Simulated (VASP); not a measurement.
# BeCd2O (P3m1) in VASP: notebook

Runs on BeCd2O. Level: PBE. Tasks: single point.

Program: VASP 6.6.1. These are calculated values, not measurements. Logs are shortened: lines on timing, memory, paths and dates and some standing lists are left out, and cuts for length are marked.

**1. The cell of the first run**

The structure is trigonal, space group P3m1 (No. 156). Conventional cell: a = 2.965 Å, b = 2.965 Å, c = 16.663 Å, α = 90.00°, β = 90.00°, γ = 120.00°. Be (site symmetry 3m) has 1 O at 1.49 Å within 2.0 Å. Be (site symmetry 3m) has 4 O at 1.48 to 1.85 Å within 2.0 Å. Cd (site symmetry 3m) has 1 O at 2.05 Å within 2.7 Å. Cd (site symmetry 3m) has 3 Be at 2.65 Å and 9 Cd at 2.97 to 3.34 Å within 3.5 Å. Cd (site symmetry 3m) has 12 Cd at 2.97 to 3.35 Å within 3.9 Å. Cd (site symmetry 3m) has 12 Cd at 2.97 to 3.60 Å within 3.9 Å. O (site symmetry 3m) has 4 Be at 1.49 to 1.85 Å within 2.0 Å. Within 2.1 Å of O (site symmetry 3m) lie 1 Be at 1.48 Å and 1 Cd at 2.05 Å.

**2. Single point, PBE**

INCAR reads:

```
SYSTEM = BeCd2O
PREC = Accurate
ENCUT = 600
EDIFF = 1E-6
ISMEAR = 0
SIGMA = 0.2
LREAL = .False.
LASPH = .True.
NELM = 120
ALGO = Normal
ISIF = 2
LWAVE = .False.
LCHARG = .False.
GGA = PE
NBANDS = 42
GGA_COMPAT = .False.
```

KPOINTS reads:

```
Automatic mesh
0
Gamma
  7 7 1
  0 0 0
```

POSCAR reads:

```
BeCd2O
1.0
    2.9654687678      0.0000000000      0.0000000000
   -1.4827343839      2.5681712870      0.0000000000
    0.0000000000      0.0000000000     16.6627870813
Be Cd O
2 4 2
Direct
    0.3333333333      0.6666666667      0.2224172177
    0.0000000000      0.0000000000      0.0910970704
    0.0000000000      0.0000000000      0.8789732234
    0.6666666667      0.3333333333      0.3440161176
    0.0000000000      0.0000000000      0.5159069945
    0.6666666667      0.3333333333      0.6890614870
    0.3333333333      0.6666666667      0.1329695883
    0.0000000000      0.0000000000      0.0022583010
```

Potentials or basis: VASP PAW PBE potentials, release 64 (Be, Cd, O).

Command:

```
cat potpaw_PBE.64/Be/POTCAR potpaw_PBE.64/Cd/POTCAR potpaw_PBE.64/O/POTCAR > POTCAR
mpirun -np 1 vasp_std > vasp.out
```

OUTCAR:

```text
SYSTEM = BeCd2O
   PREC = Accurate
   ENCUT = 600
   EDIFF = 1E-6
   ISMEAR = 0
   LREAL = .False.
   LASPH = .True.
   NELM = 120
   ISIF = 2
   GGA = PE

 ion  position               nearest neighbor table
   1  0.333  0.667  0.222-   7 1.49   4 2.65   4 2.65   4 2.65
   2  0.000  0.000  0.091-   8 1.48   7 1.85   7 1.85   7 1.85
   3  0.000  0.000  0.879-   8 2.05   6 3.60   6 3.60   6 3.60
   4  0.667  0.333  0.344-   1 2.65   1 2.65   1 2.65   5 3.34   5 3.34   5 3.34
   5  0.000  0.000  0.516-   4 3.34   4 3.34   4 3.34   6 3.35   6 3.35   6 3.35
   6  0.667  0.333  0.689-   5 3.35   5 3.35   5 3.35   3 3.60   3 3.60   3 3.60
   7  0.333  0.667  0.133-   1 1.49   2 1.85   2 1.85   2 1.85
   8  0.000  0.000  0.002-   2 1.48   3 2.05

  LATTYP: Found a hexagonal cell.
 ALAT       =     2.9654687678
 C/A-ratio  =     5.6189386522

  Lattice vectors:

 A1 = (   2.9654687678,   0.0000000000,   0.0000000000)
 A2 = (  -1.4827343839,   2.5681712870,   0.0000000000)
 A3 = (   0.0000000000,   0.0000000000,  16.6627870813)

Analysis of symmetry for initial positions (statically):
=====================================================================
 Subroutine PRICEL returns:
 Original cell was already a primitive cell.

 Routine SETGRP: Setting up the symmetry group for a
 hexagonal supercell.

 Subroutine GETGRP returns: Found  6 space group operations
 (whereof  6 operations were pure point group operations)
 out of a pool of 24 trial point group operations.

The static configuration has the point symmetry C_3v.

Analysis of symmetry for dynamics (positions and initial velocities):
=====================================================================
 Subroutine PRICEL returns:
 Original cell was already a primitive cell.

 Routine SETGRP: Setting up the symmetry group for a
 hexagonal supercell.

 Subroutine GETGRP returns: Found  6 space group operations
 (whereof  6 operations were pure point group operations)
 out of a pool of 24 trial point group operations.

The dynamic configuration has the point symmetry C_3v.

 Subroutine INISYM returns: Found  6 space group operations
 (whereof  6 operations are pure point group operations),
 and found     1 'primitive' translations

----------------------------------------------------------------------------------------

                                     Primitive cell

  volume of cell :     126.9010

  direct lattice vectors                    reciprocal lattice vectors
     2.965468768  0.000000000  0.000000000     0.337214814  0.194691064  0.000000000
    -1.482734384  2.568171287  0.000000000     0.000000000  0.389382128  0.000000000
     0.000000000  0.000000000 16.662787081     0.000000000  0.000000000  0.060013970

  length of vectors
     2.965468768  2.965468768 16.662787081     0.389382128  0.389382128  0.060013970

  position of ions in fractional coordinates (direct lattice)
     0.333333333  0.666666667  0.222417218
     0.000000000  0.000000000  0.091097070
     0.000000000  0.000000000  0.878973223
     0.666666667  0.333333333  0.344016118
     0.000000000  0.000000000  0.515906994
     0.666666667  0.333333333  0.689061487
     0.333333333  0.666666667  0.132969588
     0.000000000  0.000000000  0.002258301

  ion indices of the primitive-cell ions
   primitive index   ion index
                 1           1
                 2           2
                 3           3
                 4           4
                 5           5
                 6           6
                 7           7
                 8           8

----------------------------------------------------------------------------------------

 KPOINTS: Automatic mesh

Automatic generation of k-mesh.
 Grid dimensions read from file:
 generate k-points for:    7    7    1

 Generating k-lattice:

  Cartesian coordinates                     Fractional coordinates (reciprocal lattice)
     0.048173545  0.027813009  0.000000000     0.142857143  0.000000000  0.000000000
     0.000000000  0.055626018  0.000000000     0.000000000  0.142857143  0.000000000
     0.000000000  0.000000000  0.060013970     0.000000000  0.000000000  1.000000000

  Length of vectors
     0.055626018  0.055626018  0.060013970

  Shift w.r.t. Gamma in fractional coordinates (k-lattice)
     0.000000000  0.000000000  0.000000000

 Subroutine IBZKPT returns following result:
 ===========================================

 Found      8 irreducible k-points:

 Following reciprocal coordinates:
            Coordinates               Weight
  0.000000  0.000000  0.000000      1.000000
  0.142857  0.000000  0.000000      6.000000
  0.285714  0.000000  0.000000      6.000000
  0.428571  0.000000  0.000000      6.000000
  0.142857  0.142857  0.000000      6.000000
  0.285714  0.142857  0.000000     12.000000
  0.428571  0.142857  0.000000      6.000000
  0.285714  0.285714  0.000000      6.000000
   k-points           NKPTS =      8   k-points in BZ     NKDIM =      8   number of bands    NBANDS=     42
   number of dos      NEDOS =    301   number of ions     NIONS =      8
   total plane-waves  NPLWV =  80640
   dimension x,y,z NGX =    24 NGY =   24 NGZ =  140
   dimension x,y,z NGXF=    48 NGYF=   48 NGZF=  280
   ions per type =               2   4   2
   NGX,Y,Z   is equivalent  to a cutoff of  13.45, 13.45, 13.97 a.u.
   NGXF,Y,Z  is equivalent  to a cutoff of  26.91, 26.91, 27.94 a.u.
 SYSTEM =  BeCd2O
   PREC   = accura    normal or accurate (medium, high low for compatibility)
   ISTART =      0    job   : 0-new  1-cont  2-samecut
   ICHARG =      2    charge: 1-file 2-atom 10-const
   ISPIN  =      1    spin polarized calculation?
   LNONCOLLINEAR =      F non collinear calculations
   LSORBIT =      F    spin-orbit coupling
   LASPH  =      T    aspherical Exc in radial PAW
   ENCUT  =  600.0 eV  44.10 Ry    6.64 a.u.   5.92  5.92 33.28*2*pi/ulx,y,z
   NELM   =    120;   NELMIN=  2; NELMDL= -5     # of ELM steps
   EDIFF  = 0.1E-05   stopping-criterion for ELM
   LREAL  =      F    real-space projection
   EDIFFG = 0.1E-04   stopping-criterion for IOM
   NSW    =      0    number of steps for IOM
   IBRION =     -1    ionic relax: 0-MD 1-quasi-New 2-CG
   NFREE  =      0    steps in history (QN), initial steepest desc. (CG)
   ISIF   =      2    stress and relaxation
   ISYM   =      2    0-nonsym 1-usesym 2-fastsym
   POTIM  = 0.5000    time-step for ionic-motion
   TEBEG  =    0.0;   TEEND  =   0.0 temperature during run
   PSTRESS=    0.0 pullay stress
   NELECT =      64.0000    total number of electrons
   NUPDOWN=      -1.0000    fix difference up-down
   EMIN   =  10.00;   EMAX   =-10.00  energy-range for DOS
   EFERMI =   0.00;   METHOD = LEGACY
   ISMEAR =     0;   SIGMA  =   0.20  broadening in eV -4-tet -1-fermi 0-gaus
   EFERMI_NEDOS =   21; number of points for ismear=-14 and -15
   IALGO  =     38    algorithm
   IMIX   =      4    mixing-type and parameters
     AMIX     =   0.40;   BMIX     =  1.00
     AMIX_MAG =   1.60;   BMIX_MAG =  1.00
  volume/ion in A,a.u.               =      15.86       107.05
  Fermi-wavevector in a.u.,A,eV,Ry     =   1.303106  2.462514 23.103861  1.698086
  Thomas-Fermi vector in A             =   2.434130
   LORBIT       =      0    0 simple, 1 ext, 2 COOP (PROOUT), +10 PAW based schemes
   GGA     = PE    functional components
   LHFCALC =     F    Hartree Fock is set to
   AEXX    =    0.0000 exact exchange contribution
   IVDW    =     0    specifies the selected vdW correction
   LEPSILON=     F    determine dielectric tensor
   LRPA    =     F    only Hartree local field effects (RPA)
 non-spin polarized calculation
 Gauss-broadening in eV      SIGMA  =   0.20
  energy-cutoff  :      600.00
  volume of cell :      126.90
 maximum number of plane-waves:      4274
 NGX is ok and might be reduce to    24
   NGX = 11   NGY = 11   NGZ = 67

 number of electron      63.9999999 magnetization

 Free energy of the ion-electron system (eV)
  ---------------------------------------------------
  ext. energy  EPLUGINS =         0.00000000
  ---------------------------------------------------
  free energy    TOTEN  =       -25.47463464 eV

  energy without entropy =      -25.40279019  energy(sigma->0) =      -25.43871241

 E-fermi :   2.5382     XC(G=0): -10.5579

 val. band max:        2.4574851805   @ k =   0.2857   0.0000   0.0000
 cond. band min:       2.5944210906   @ k =   0.4286   0.0000   0.0000
 fundamental gap:      0.1369359101
 Fermi energy:         2.5382122845

 k-point     1 :       0.0000    0.0000    0.0000
  band No.  band energies     occupation
      1     -17.0710      2.00000
      2     -14.3789      2.00000
      3      -7.2773      2.00000
      4      -7.1094      2.00000
      5      -6.9675      2.00000
      6      -6.7263      2.00000
[... 34 lines left out ...]
     41      13.2717      0.00000
     42      14.0947      0.00000

 k-point     2 :       0.1429    0.0000    0.0000
  band No.  band energies     occupation
      1     -16.9454      2.00000
      2     -14.2796      2.00000
      3      -7.0992      2.00000
      4      -6.9440      2.00000
      5      -6.8077      2.00000
      6      -6.7752      2.00000
[... 34 lines left out ...]
     41      12.8086      0.00000
     42      13.3264      0.00000

 k-point     3 :       0.2857    0.0000    0.0000
  band No.  band energies     occupation
      1     -16.6432      2.00000
      2     -14.0474      2.00000
      3      -7.2247      2.00000
      4      -7.0599      2.00000
      5      -6.9160      2.00000
      6      -6.7740      2.00000
[... 177 lines left out ...]
      4      -7.0829      2.00000
      5      -7.0140      2.00000
      6      -6.9173      2.00000
[... 34 lines left out ...]
     41       8.7882      0.00000
     42       9.3397      0.00000

 k-point     8 :       0.2857    0.2857    0.0000
  band No.  band energies     occupation
      1     -16.2694      2.00000
      2     -13.7714      2.00000
      3      -6.9124      2.00000
      4      -6.8136      2.00000
      5      -6.7324      2.00000
      6      -6.6622      2.00000
[... 34 lines left out ...]
     41       7.8346      0.00000
     42       8.4128      0.00000

------------------------ aborting loop because EDIFF is reached ----------------------------------------

  FORCE on cell =-STRESS in cart. coord.  units (eV):
  Direction    XX          YY          ZZ          XY          YZ          ZX
  --------------------------------------------------------------------------------------
  -------------------------------------------------------------------------------------
  Total        0.4632095      0.4632095      0.4078898      0.0000000      0.0000000      0.0000000
  in kB        5.8482114      5.8482114      5.1497775      0.0000000      0.0000000      0.0000000
  external PRESSURE =       5.6154001 kB  Pullay stress =       0.0000000 kB

 VOLUME and BASIS-vectors are now :
 -----------------------------------------------------------------------------
  energy-cutoff  :      600.00
  volume of cell :      126.90
      direct lattice vectors                 reciprocal lattice vectors
     2.965468768  0.000000000  0.000000000     0.337214814  0.194691064  0.000000000
    -1.482734384  2.568171287  0.000000000     0.000000000  0.389382128  0.000000000
     0.000000000  0.000000000 16.662787081     0.000000000  0.000000000  0.060013970

 POSITION                                       TOTAL-FORCE (eV/Angst)
 -----------------------------------------------------------------------------------
     -0.00000      1.71211      3.70609         0.000000      0.000000      0.016928
      0.00000      0.00000      1.51793        -0.000000      0.000000      0.005318
      0.00000      0.00000     14.64614         0.000000      0.000000     -0.178232
      1.48273      0.85606      5.73227         0.000000      0.000000     -0.010985
      0.00000      0.00000      8.59645         0.000000      0.000000      0.001156
      1.48273      0.85606     11.48168         0.000000     -0.000000     -0.019928
     -0.00000      1.71211      2.21564        -0.000000     -0.000000      0.000373
      0.00000      0.00000      0.03763         0.000000      0.000000      0.185371
 -----------------------------------------------------------------------------------
    total drift:                                0.000000     -0.000000      0.001554

  FREE ENERGIE OF THE ION-ELECTRON SYSTEM (eV)
  ---------------------------------------------------
  free  energy   TOTEN  =       -25.4746346354 eV

  energy  without entropy=      -25.4027901913  energy(sigma->0) =      -25.43871241
```

Run time: 75 s. Hardware: 1 thread of Intel Xeon 8481C, shared host; peak memory 0.28 GiB.

Results:

```
Free energy            : -25.4746 eV
Pressure               : 0.6 GPa
Largest force          : 0.185 eV/Å
Band gap on the k mesh : zero (bands 32 and 33 overlap by 1.11 eV)
```

Forces on the atoms (eV/Å):
```
Be   0.000  0.000  0.017
Be   0.000  0.000  0.005
Cd   0.000  0.000 -0.178
Cd   0.000  0.000 -0.011
Cd   0.000  0.000  0.001
Cd   0.000  0.000 -0.020
O    0.000  0.000  0.000
O    0.000  0.000  0.185
```

Levels at points of the mesh, in eV from the Fermi level:
| k point | band 28 | band 29 | band 30 | band 31 | band 32 | band 33 | band 34 | band 35 | band 36 | band 37 |
| --- | --- | --- | --- | --- | --- | --- | --- | --- | --- | --- |
| (0.00, 0.00, 0.00) | -3.13 | -3.13 | -3.04 | -1.75 | 0.18 | 0.18 | 1.01 | 2.97 | 5.14 | 6.63 |

Caveat: the k points lie up to 0.38 Å⁻¹ apart, too coarse for converged energies and pressures of a metal.

(Part 1 of 2 ends here.)

The gap in the log of VASP goes by the Fermi energy; the results here count the filled bands.